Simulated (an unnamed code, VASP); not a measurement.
## Two plane-wave programs on TaSBr

```
Ta S Br
1.0
     3.40804    0.00000    0.00000
     0.00000    3.40804    0.00000
     0.00000    0.00000    6.22355
Ta S Br
1 1 1
Cartesian
  0.0000 0.0000 3.1118
  1.7040 1.7040 3.1118
  1.7040 1.7040 0.0000
```

Alike in both runs: functional PBE; k mesh 14 × 14 × 8; occupations gaussian, width 0.1 eV; collinear spin.

The unnamed code relaxed the structure, and its values are those at the end. VASP's run is a single point on that final structure, the one shown.

```csv
,VASP,unnamed code
version,VASP 6.6.1,unnamed code
potentials or method,"VASP PAW PBE potentials, release 64 (Ta_pv, S, Br)","scalar-relativistic, plane waves, PAW"
plane-wave cutoff (eV),500,420
valence electrons in the cell,24,26
```

The unnamed code gave:

| Item | Value |
| --- | --- |
| gap on the k mesh at the Fermi level (eV) | none |
| pressure (GPa) | 0.0 |
| net moment per atom (μB) | 0.10 |
| size of the moment on the site where the two differ most (μB) | 0.18 |

Which values does VASP return?

gap on the k mesh at the Fermi level (eV): none; pressure (GPa): 0.1; net moment per atom (μB): 0.10; size of the moment on the site where the two differ most (μB): 0.28.

Site moments also hang on the region over which each program counts them. A gap of «none» marks a metal or a gap that the smearing closes. VASP's potentials hold 24 valence electrons a cell and the unnamed code's 26, so a difference there can come from the potentials and not from the codes. The unnamed code's warnings: seeded moment not kept.

Spin-orbit coupling is off throughout.

Cost of the runs:

|  | unnamed code | VASP |
| --- | --- | --- |
| wall time | 118 s | not given |
| run on | 1 thread | 1 core |
| processor | AMD EPYC 9R14 (Zen 4) | virtual AMD Turin |
| launch command | `dft run input.yaml --threads 1 --pin off --max-ram 2048MiB --backend cpu --events-out ev --progress --plain --runs-dir out` | `mpirun -np 1 vasp_std > vasp.out` |

Each run was timed once on a host shared with other jobs, which can slow it. The unnamed code's time covers its whole relaxation, of 6 steps. The unnamed code was a development build.
